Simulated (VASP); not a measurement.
# Hf5H2 (P-62m) in VASP: single point with PBE

Aim: the single point of Hf5H2 with PBE.

All numbers are computed with VASP 6.6.1; they aren't measurements. Logs are shortened: lines on timing, memory, paths and dates and some standing lists are left out, and cuts for length are marked.

## 1. The cell of the first run

It takes space group P-62m (No. 189, hexagonal). The conventional cell has a = 5.576 Å, b = 5.576 Å, c = 4.779 Å, α = 90.00°, β = 90.00°, γ = 120.00°. Hf (site symmetry -6) has 9 Hf at 3.06 to 3.22 Å and 6 H at 3.47 Å within 4.0 Å. Hf (site symmetry m2m) has 2 H at 2.07 Å within 2.7 Å. Within 2.7 Å of H (site symmetry 3m) lie 3 Hf at 2.07 Å and 2 H at 2.16 to 2.61 Å.

The cell was generated, and may not be a known phase.

## 2. Single point, PBE

INCAR

```
SYSTEM = Hf5H2
PREC     = Accurate       ! precision mode
ENCUT    = 500            ! plane-wave cutoff, eV
EDIFF    = 1E-6           ! SCF threshold, eV
ISMEAR   = 0              ! smearing method
SIGMA    = 0.2            ! smearing width, eV
LREAL    = .False.        ! projectors in reciprocal space
LASPH    = .True.         ! aspherical terms in the spheres
NELM     = 120            ! most SCF steps
ALGO     = Normal         ! electronic algorithm
ISIF     = 2              ! what is computed and relaxed
LWAVE    = .False.        ! write WAVECAR
LCHARG   = .False.        ! write CHGCAR
GGA      = PE             ! functional
NBANDS   = 35             ! bands
GGA_COMPAT= .False.
```

KPOINTS

```
regular mesh
0
Gamma
  3 3 4
  0 0 0
```

POSCAR

```
Hf5H2
1.0
    5.5763045899      0.0000000027      0.0000000000
   -2.7881522973      4.8292214327      0.0000000000
    0.0000000000      0.0000000000      4.7793381708
Hf H
5 2
Direct
    0.3333333333      0.6666666667      0.0000000000
    0.6666666667      0.3333333333      0.0000000000
    0.6839518978      0.0000000000      0.5000000000
    0.0000000000      0.6839518978      0.5000000000
    0.3160481022      0.3160481022      0.5000000000
    0.0000000000      0.0000000000      0.2735713380
    0.0000000000      0.0000000000      0.7264286620
```

Potentials or basis: VASP PAW PBE potentials, release 64 (Hf_pv, H).

The run is started by

```console
$ cat potpaw_PBE.64/Hf_pv/POTCAR potpaw_PBE.64/H/POTCAR > POTCAR
$ mpirun -np 1 vasp_std > vasp.out
```

OUTCAR:

```text
SYSTEM = Hf5H2
   PREC = Accurate
   ENCUT = 500
   EDIFF = 1E-6
   ISMEAR = 0
   LREAL = .False.
   LASPH = .True.
   NELM = 120
   ISIF = 2
   GGA = PE

 ion  position               nearest neighbor table
   1  0.333  0.667  0.000-   4 3.06   4 3.06   3 3.06   3 3.06   5 3.06   5 3.06   2 3.22   2 3.22
                             2 3.22
   2  0.667  0.333  0.000-   3 3.06   3 3.06   4 3.06   4 3.06   5 3.06   5 3.06   1 3.22   1 3.22
                             1 3.22
   3  0.684  0.000  0.500-   6 2.07   7 2.07   5 3.05   4 3.05   2 3.06   2 3.06   1 3.06   1 3.06
                             5 3.31   4 3.31   4 3.31   5 3.31
   4  0.000  0.684  0.500-   6 2.07   7 2.07   5 3.05   3 3.05   1 3.06   1 3.06   2 3.06   2 3.06
                             3 3.31   5 3.31   3 3.31   5 3.31
   5  0.316  0.316  0.500-   6 2.07   7 2.07   4 3.05   3 3.05   1 3.06   1 3.06   2 3.06   2 3.06
                             3 3.31   4 3.31   4 3.31   3 3.31
   6  0.000  0.000  0.274-   5 2.07   4 2.07   3 2.07
   7  0.000  0.000  0.726-   5 2.07   4 2.07   3 2.07

  LATTYP: Found a hexagonal cell.
 ALAT       =     5.5763045899
 C/A-ratio  =     0.8570798266

  Lattice vectors:

 A1 = (   5.5763045899,   0.0000000027,   0.0000000000)
 A2 = (  -2.7881522973,   4.8292214327,   0.0000000000)
 A3 = (   0.0000000000,   0.0000000000,   4.7793381708)

Analysis of symmetry for initial positions (statically):
=====================================================================
 Subroutine PRICEL returns:
 Original cell was already a primitive cell.

 Routine SETGRP: Setting up the symmetry group for a
 hexagonal supercell.

 Subroutine GETGRP returns: Found 12 space group operations
 (whereof 12 operations were pure point group operations)
 out of a pool of 24 trial point group operations.

The static configuration has the point symmetry D_3h.

Analysis of symmetry for dynamics (positions and initial velocities):
=====================================================================
 Subroutine PRICEL returns:
 Original cell was already a primitive cell.

 Routine SETGRP: Setting up the symmetry group for a
 hexagonal supercell.

 Subroutine GETGRP returns: Found 12 space group operations
 (whereof 12 operations were pure point group operations)
 out of a pool of 24 trial point group operations.

The dynamic configuration has the point symmetry D_3h.
[... 94 lines left out ...]
   LREAL  =      F    real-space projection
   EDIFFG = 0.1E-04   stopping-criterion for IOM
   NSW    =      0    number of steps for IOM
   IBRION =     -1    ionic relax: 0-MD 1-quasi-New 2-CG
   NFREE  =      0    steps in history (QN), initial steepest desc. (CG)
   ISIF   =      2    stress and relaxation
   ISYM   =      2    0-nonsym 1-usesym 2-fastsym
   POTIM  = 0.5000    time-step for ionic-motion
   TEBEG  =    0.0;   TEEND  =   0.0 temperature during run
   PSTRESS=    0.0 pullay stress
   NELECT =      52.0000    total number of electrons
   NUPDOWN=      -1.0000    fix difference up-down
   EMIN   =  10.00;   EMAX   =-10.00  energy-range for DOS
   EFERMI =   0.00;   METHOD = LEGACY
   ISMEAR =     0;   SIGMA  =   0.20  broadening in eV -4-tet -1-fermi 0-gaus
   EFERMI_NEDOS =   21; number of points for ismear=-14 and -15
   IALGO  =     38    algorithm
   IMIX   =      4    mixing-type and parameters
     AMIX     =   0.40;   BMIX     =  1.00
     AMIX_MAG =   1.60;   BMIX_MAG =  1.00
  volume/ion in A,a.u.               =      18.39       124.08
  Fermi-wavevector in a.u.,A,eV,Ry     =   1.210260  2.287061 19.928865  1.464730
  Thomas-Fermi vector in A             =   2.345813
   LORBIT       =      0    0 simple, 1 ext, 2 COOP (PROOUT), +10 PAW based schemes
   GGA     = PE    functional components
   LHFCALC =     F    Hartree Fock is set to
   AEXX    =    0.0000 exact exchange contribution
   IVDW    =     0    specifies the selected vdW correction
   LEPSILON=     F    determine dielectric tensor
   LRPA    =     F    only Hartree local field effects (RPA)
 non-spin polarized calculation
 Gauss-broadening in eV      SIGMA  =   0.20
  energy-cutoff  :      500.00
  volume of cell :      128.70
 maximum number of plane-waves:      3287
 NGX is ok and might be reduce to    42

 number of electron      51.9999998 magnetization

 Free energy of the ion-electron system (eV)
  ---------------------------------------------------
  ext. energy  EPLUGINS =         0.00000000
  ---------------------------------------------------
  free energy    TOTEN  =       -55.17714787 eV

  energy without entropy =      -55.05174080  energy(sigma->0) =      -55.11444433

 E-fermi :   3.8908     XC(G=0): -10.7384

 val. band max:        3.8406180776   @ k =   0.3333   0.0000   0.2500
 cond. band min:       3.8969150043   @ k =   0.3333   0.0000   0.5000
 fundamental gap:      0.0562969267
 Fermi energy:         3.8908136565

 k-point     1 :       0.0000    0.0000    0.0000
  band No.  band energies     occupation
      1     -27.0825      2.00000
      2     -26.8754      2.00000
      3     -26.8754      2.00000
      4     -26.8589      2.00000
      5     -26.6216      2.00000
      6     -26.6216      2.00000
[... 331 lines left out ...]
     34       6.3242      0.00000
     35       6.4535      0.00000

------------------------ aborting loop because EDIFF is reached ----------------------------------------

  FORCE on cell =-STRESS in cart. coord.  units (eV):
  Direction    XX          YY          ZZ          XY          YZ          ZX
  --------------------------------------------------------------------------------------
  -------------------------------------------------------------------------------------
  Total       -0.5410922     -0.5410922     -0.1625269      0.0000000      0.0000000      0.0000000
  in kB       -6.7358199     -6.7358199     -2.0232267      0.0000000      0.0000000      0.0000000
  external PRESSURE =      -5.1649555 kB  Pullay stress =       0.0000000 kB

 VOLUME and BASIS-vectors are now :
 -----------------------------------------------------------------------------
  energy-cutoff  :      500.00
  volume of cell :      128.70
      direct lattice vectors                 reciprocal lattice vectors
     5.576304590  0.000000003  0.000000000     0.179330233  0.103536358  0.000000000
    -2.788152297  4.829221433  0.000000000    -0.000000000  0.207072716  0.000000000
     0.000000000  0.000000000  4.779338171     0.000000000  0.000000000  0.209233991

 POSITION                                       TOTAL-FORCE (eV/Angst)
 -----------------------------------------------------------------------------------
     -0.00000      3.21948      0.00000        -0.000000      0.000000      0.000000
      2.78815      1.60974      0.00000        -0.000000      0.000000      0.000000
      3.81392      0.00000      2.38967         0.038319      0.000000      0.000000
     -1.90696      3.30296      2.38967        -0.019159      0.033185      0.000000
      0.88119      1.52627      2.38967        -0.019159     -0.033185      0.000000
      0.00000      0.00000      1.30749        -0.000000     -0.000000      0.023483
      0.00000      0.00000      3.47185        -0.000000     -0.000000     -0.023483
 -----------------------------------------------------------------------------------
    total drift:                                0.000000      0.000000     -0.000000

  FREE ENERGIE OF THE ION-ELECTRON SYSTEM (eV)
  ---------------------------------------------------
  free  energy   TOTEN  =       -55.1771478671 eV

  energy  without entropy=      -55.0517408028  energy(sigma->0) =      -55.11444433
```

Run time: 63 s. Hardware: 1 thread of Intel Xeon 8481C, shared host; peak memory 0.24 GiB.

What came out:

| Quantity | Value |
| --- | --- |
| Free energy | -55.1771 eV |
| Pressure | -0.5 GPa |
| Largest force | 0.038 eV/Å |
| Band gap on the k mesh | zero (bands 26 and 27 overlap by 0.34 eV) |

Forces on the atoms (eV/Å):
```
Hf   0.000  0.000  0.000
Hf   0.000  0.000  0.000
Hf   0.038  0.000  0.000
Hf  -0.019  0.033  0.000
Hf  -0.019 -0.033  0.000
H    0.000  0.000  0.023
H    0.000  0.000 -0.023
```

Caveat: the k points lie up to 0.43 Å⁻¹ apart; spin-orbit coupling is left out, which moves the levels of the heavy elements.

The gap in the log of VASP goes by the Fermi energy; the results here count the filled bands.